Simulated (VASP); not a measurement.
# Ti (Fm-3m) in VASP: a series of runs

Runs on Ti. Level: PBE. Tasks: single point.

Everything below comes from runs of VASP 6.6.1. Logs are shortened: lines on timing, memory, paths and dates and some standing lists are left out, and cuts for length are marked.

### 1 The cell of the first run

It takes space group Fm-3m (No. 225, cubic). Conventional cell: a = 4.221 Å, b = 4.221 Å, c = 4.221 Å, α = 90.00°, β = 90.00°, γ = 90.00°. Ti (site symmetry m-3m) has 12 Ti at 2.98 Å within 3.9 Å.

This isn't the form of Ti at room conditions, which is hcp.

### 2 Single point, PBE

INCAR reads:

```
SYSTEM = Ti
  PREC = Accurate
  ENCUT = 520
  EDIFF = 1E-6
  ISMEAR = 0
  SIGMA = 0.1
  LREAL = .False.
  LASPH = .True.
  NELM = 100
  ALGO = Fast
  ISIF = 2
  LWAVE = .False.
  LCHARG = .False.
  GGA = PE
  NBANDS = 12
```

KPOINTS reads:

```
regular mesh
0
Gamma
  8 8 8
  0 0 0
```

POSCAR reads:

```
Ti
1.0
    0.0000000000      2.1105960111      2.1105960111
    2.1105960111      0.0000000000      2.1105960111
    2.1105960111      2.1105960111      0.0000000000
Ti
1
Direct
    0.0000000000      0.0000000000      0.0000000000
```

Potentials or basis: VASP PAW PBE potentials, release 64 (Ti_sv).

Run with:

```bash
cat potpaw_PBE.64/Ti_sv/POTCAR > POTCAR
mpirun -np 1 vasp_std > vasp.out
```

OUTCAR:

```text
SYSTEM = Ti
   PREC = Accurate
   ENCUT = 520
   EDIFF = 1E-6
   ISMEAR = 0
   LREAL = .False.
   LASPH = .True.
   NELM = 100
   ISIF = 2
   GGA = PE

 ion  position               nearest neighbor table
   1  0.000  0.000  0.000-

  LATTYP: Found a face centered cubic cell.
 ALAT       =     4.2211920222

  Lattice vectors:

 A1 = (   0.0000000000,   2.1105960111,   2.1105960111)
 A2 = (   2.1105960111,   0.0000000000,   2.1105960111)
 A3 = (   2.1105960111,   2.1105960111,   0.0000000000)

Analysis of symmetry for initial positions (statically):
=====================================================================
 Subroutine PRICEL returns:
 Original cell was already a primitive cell.

 Routine SETGRP: Setting up the symmetry group for a
 face centered cubic supercell.

 Subroutine GETGRP returns: Found 48 space group operations
 (whereof 48 operations were pure point group operations)
 out of a pool of 48 trial point group operations.

The static configuration has the point symmetry O_h .

Analysis of symmetry for dynamics (positions and initial velocities):
=====================================================================
 Subroutine PRICEL returns:
 Original cell was already a primitive cell.

 Routine SETGRP: Setting up the symmetry group for a
 face centered cubic supercell.

 Subroutine GETGRP returns: Found 48 space group operations
 (whereof 48 operations were pure point group operations)
 out of a pool of 48 trial point group operations.

The dynamic configuration has the point symmetry O_h .

 Subroutine INISYM returns: Found 48 space group operations
 (whereof 48 operations are pure point group operations),
 and found     1 'primitive' translations

----------------------------------------------------------------------------------------

                                     Primitive cell

  volume of cell :      18.8038

  direct lattice vectors                    reciprocal lattice vectors
     0.000000000  2.110596011  2.110596011    -0.236899908  0.236899908  0.236899908
     2.110596011  0.000000000  2.110596011     0.236899908 -0.236899908  0.236899908
     2.110596011  2.110596011  0.000000000     0.236899908  0.236899908 -0.236899908

  length of vectors
     2.984833504  2.984833504  2.984833504     0.410322676  0.410322676  0.410322676

  position of ions in fractional coordinates (direct lattice)
     0.000000000  0.000000000  0.000000000

  ion indices of the primitive-cell ions
   primitive index   ion index
                 1           1

----------------------------------------------------------------------------------------

 KPOINTS: regular mesh

Automatic generation of k-mesh.
 Grid dimensions read from file:
 generate k-points for:    8    8    8

 Generating k-lattice:

  Cartesian coordinates                     Fractional coordinates (reciprocal lattice)
    -0.029612488  0.029612488  0.029612488     0.125000000  0.000000000  0.000000000
     0.029612488 -0.029612488  0.029612488     0.000000000  0.125000000  0.000000000
     0.029612488  0.029612488 -0.029612488     0.000000000  0.000000000  0.125000000

  Length of vectors
     0.051290335  0.051290335  0.051290335

  Shift w.r.t. Gamma in fractional coordinates (k-lattice)
     0.000000000  0.000000000  0.000000000

 Subroutine IBZKPT returns following result:
 ===========================================

 Found     29 irreducible k-points:

 Following reciprocal coordinates:
            Coordinates               Weight
  0.000000  0.000000  0.000000      1.000000
  0.125000  0.000000  0.000000      8.000000
  0.250000  0.000000  0.000000      8.000000
  0.375000  0.000000  0.000000      8.000000
  0.500000  0.000000  0.000000      4.000000
  0.125000  0.125000  0.000000      6.000000
[... 16 lines left out ...]
  0.500000  0.250000  0.125000     48.000000
 -0.375000  0.250000  0.125000     24.000000
 [... further k-points ...]
   k-points           NKPTS =     29   k-points in BZ     NKDIM =     29   number of bands    NBANDS=     12
   number of dos      NEDOS =    301   number of ions     NIONS =      1
   total plane-waves  NPLWV =  13824
   dimension x,y,z NGX =    24 NGY =   24 NGZ =   24
   dimension x,y,z NGXF=    48 NGYF=   48 NGZF=   48
   ions per type =               1
   NGX,Y,Z   is equivalent  to a cutoff of  13.37, 13.37, 13.37 a.u.
   NGXF,Y,Z  is equivalent  to a cutoff of  26.73, 26.73, 26.73 a.u.
 SYSTEM =  Ti
   PREC   = accura    normal or accurate (medium, high low for compatibility)
   ISTART =      0    job   : 0-new  1-cont  2-samecut
   ICHARG =      2    charge: 1-file 2-atom 10-const
   ISPIN  =      1    spin polarized calculation?
   LNONCOLLINEAR =      F non collinear calculations
   LSORBIT =      F    spin-orbit coupling
   LASPH  =      T    aspherical Exc in radial PAW
   ENCUT  =  520.0 eV  38.22 Ry    6.18 a.u.   5.55  5.55  5.55*2*pi/ulx,y,z
   NELM   =    100;   NELMIN=  2; NELMDL= -5     # of ELM steps
   EDIFF  = 0.1E-05   stopping-criterion for ELM
   LREAL  =      F    real-space projection
   EDIFFG = 0.1E-04   stopping-criterion for IOM
   NSW    =      0    number of steps for IOM
   IBRION =     -1    ionic relax: 0-MD 1-quasi-New 2-CG
   NFREE  =      0    steps in history (QN), initial steepest desc. (CG)
   ISIF   =      2    stress and relaxation
   ISYM   =      2    0-nonsym 1-usesym 2-fastsym
   POTIM  = 0.5000    time-step for ionic-motion
   TEBEG  =    0.0;   TEEND  =   0.0 temperature during run
   PSTRESS=    0.0 pullay stress
   NELECT =      12.0000    total number of electrons
   NUPDOWN=      -1.0000    fix difference up-down
   EMIN   =  10.00;   EMAX   =-10.00  energy-range for DOS
   EFERMI =   0.00;   METHOD = LEGACY
   ISMEAR =     0;   SIGMA  =   0.10  broadening in eV -4-tet -1-fermi 0-gaus
   EFERMI_NEDOS =   21; number of points for ismear=-14 and -15
   IALGO  =     68    algorithm
   IMIX   =      4    mixing-type and parameters
     AMIX     =   0.40;   BMIX     =  1.00
     AMIX_MAG =   1.60;   BMIX_MAG =  1.00
  volume/ion in A,a.u.               =      18.80       126.89
  Fermi-wavevector in a.u.,A,eV,Ry     =   1.409462  2.663498 27.029116  1.986584
  Thomas-Fermi vector in A             =   2.531516
   LORBIT       =      0    0 simple, 1 ext, 2 COOP (PROOUT), +10 PAW based schemes
   GGA     = PE    functional components
   LHFCALC =     F    Hartree Fock is set to
   AEXX    =    0.0000 exact exchange contribution
   IVDW    =     0    specifies the selected vdW correction
   LEPSILON=     F    determine dielectric tensor
   LRPA    =     F    only Hartree local field effects (RPA)
 non-spin polarized calculation
 RMM-DIIS sequential band-by-band and
 Gauss-broadening in eV      SIGMA  =   0.10
  energy-cutoff  :      520.00
  volume of cell :       18.80
 maximum number of plane-waves:       531
 NGX is ok and might be reduce to    24
   NGX = 11   NGY = 11   NGZ = 11

 number of electron      12.0000000 magnetization

 Free energy of the ion-electron system (eV)
  ---------------------------------------------------
  ext. energy  EPLUGINS =         0.00000000
  ---------------------------------------------------
  free energy    TOTEN  =        -7.74241198 eV

  energy without entropy =       -7.73280033  energy(sigma->0) =       -7.73760615

 E-fermi :   7.4333     XC(G=0): -11.1333

 val. band max:        7.4332181442   @ k =  -0.2500   0.2500   0.0000
 cond. band min:       7.4495772644   @ k =   0.3750   0.0000   0.0000
 fundamental gap:      0.0163591201
 Fermi energy:         7.4332572523

 k-point     1 :       0.0000    0.0000    0.0000
  band No.  band energies     occupation
      1     -49.4699      2.00000
      2     -25.4081      2.00000
      3     -25.4081      2.00000
      4     -25.4081      2.00000
      5       1.5071      2.00000
      6       8.2094      0.00000
      7       8.2094      0.00000
      8       8.2094      0.00000
      9       9.6699      0.00000
     10       9.6699      0.00000
     11      22.2078      0.00000
     12      26.3030      0.00000

 k-point     2 :       0.1250    0.0000    0.0000
  band No.  band energies     occupation
      1     -49.4572      2.00000
      2     -25.4849      2.00000
      3     -25.4180      2.00000
      4     -25.4180      2.00000
      5       1.9684      2.00000
      6       7.9542      0.00000
      7       8.3529      0.00000
      8       8.3529      0.00000
      9       9.5929      0.00000
     10       9.5929      0.00000
     11      22.2524      0.00000
     12      23.7776      0.00000

 k-point     3 :       0.2500    0.0000    0.0000
  band No.  band energies     occupation
      1     -49.4264      2.00000
      2     -25.6676      2.00000
      3     -25.4418      2.00000
      4     -25.4418      2.00000
      5       3.1929      2.00000
      6       7.4822      0.48919
      7       8.4439      0.00000
      8       8.4439      0.00000
      9       9.7387      0.00000
     10       9.7387      0.00000
     11      19.4751      0.00000
     12      22.8458      0.00000
[... 286 lines left out ...]
 k-point    23 :       0.5000    0.2500    0.1250
  band No.  band energies     occupation
      1     -49.3785      2.00000
      2     -25.8070      2.00000
      3     -25.5908      2.00000
      4     -25.5017      2.00000
      5       5.3964      2.00000
      6       6.8488      2.00000
      7       7.5386      0.13612
      8       9.0008      0.00000
      9      10.0985      0.00000
     10      11.5035      0.00000
     11      16.7039      0.00000
     12      19.8852      0.00000

 k-point    24 :      -0.3750    0.2500    0.1250
  band No.  band energies     occupation
      1     -49.3681      2.00000
      2     -25.8479      2.00000
      3     -25.6084      2.00000
      4     -25.5173      2.00000
      5       5.9227      2.00000
      6       6.6977      2.00000
      7       7.6248      0.00676
      8       8.8552      0.00000
      9      10.4860      0.00000
     10      12.4559      0.00000
     11      14.6370      0.00000
     12      20.1589      0.00000

 [... further k-points ...]
[... 5 lines left out ...]
  --------------------------------------------------------------------------------------
  -------------------------------------------------------------------------------------
  Total       -0.8714738     -0.8714738     -0.8714738     -0.0000000      0.0000000      0.0000000
  in kB      -74.2539518    -74.2539518    -74.2539518     -0.0000000      0.0000000      0.0000000
  external PRESSURE =     -74.2539518 kB  Pullay stress =       0.0000000 kB

 VOLUME and BASIS-vectors are now :
 -----------------------------------------------------------------------------
  energy-cutoff  :      520.00
  volume of cell :       18.80
      direct lattice vectors                 reciprocal lattice vectors
     0.000000000  2.110596011  2.110596011    -0.236899908  0.236899908  0.236899908
     2.110596011  0.000000000  2.110596011     0.236899908 -0.236899908  0.236899908
     2.110596011  2.110596011  0.000000000     0.236899908  0.236899908 -0.236899908

 POSITION                                       TOTAL-FORCE (eV/Angst)
 -----------------------------------------------------------------------------------
      0.00000      0.00000      0.00000        -0.000000      0.000000     -0.000000
 -----------------------------------------------------------------------------------
    total drift:                                0.000000      0.000000      0.000000

  FREE ENERGIE OF THE ION-ELECTRON SYSTEM (eV)
  ---------------------------------------------------
  free  energy   TOTEN  =        -7.7424119750 eV

  energy  without entropy=       -7.7328003342  energy(sigma->0) =       -7.73760615
```

Run time: 9.7 s. Hardware: 1 thread of Intel Xeon Platinum 8259CL at 2.50GHz (Skylake/Cascade Lake), shared host; peak memory 0.13 GiB.

Results:

- Free energy: -7.7424 eV
- Pressure: -7.4 GPa
- Band gap on the k mesh: zero (bands 6 and 7 overlap by 1.17 eV)

Caveat: the cell stands under tension.

### 3 Single point, PBE

This run uses another cell than the first one, of 17.39 Å³/atom.

INCAR reads:

```
  PREC = Accurate
  ENCUT = 520
  EDIFF = 1E-6
  ISMEAR = 0
  SIGMA = 0.1
  LREAL = F
  LASPH = T
  NELM = 100
  ALGO = Normal
  ISIF = 2
  LWAVE = F
  LCHARG = F
  GGA = PE
  NBANDS = 12
```

KPOINTS reads:

```
Automatic mesh
0
Gamma
  18 18 18
```

POSCAR reads:

```
Ti
1.0
    0.0000000000      2.0562764376      2.0562764376
    2.0562764376      0.0000000000      2.0562764376
    2.0562764376      2.0562764376      0.0000000000
Ti
1
Direct
    0.0000000000      0.0000000000      0.0000000000
```

Potentials or basis: VASP PAW PBE potentials, release 64 (Ti_sv).

Run with:

```bash
cat potpaw_PBE.64/Ti_sv/POTCAR > POTCAR
mpirun -np 1 vasp_std > vasp.out
```

Run time: 22 s. Hardware: 1 thread of Intel Xeon Platinum 8259CL at 2.50GHz (Skylake/Cascade Lake), shared host; peak memory 0.17 GiB.

Results (log left out):

| Property | Result |
| --- | --- |
| Free energy | -7.7821 eV |
| Pressure | -0.3 GPa |
| Band gap on the k mesh | zero (bands 6 and 7 overlap by 1.30 eV) |

Levels at points of the mesh, in eV from the Fermi level:
```csv
k point,band 4,band 5,band 6,band 7,band 8,band 9
"(0.00, 0.00, 0.00)",-32.57,-6.09,0.87,0.87,0.87,2.50
"(0.50, 0.00, 0.00)",-32.66,-2.58,0.63,0.76,0.76,3.56
"(0.50, 0.50, 0.00)",-32.81,-2.57,-1.70,2.83,3.56,3.84
```
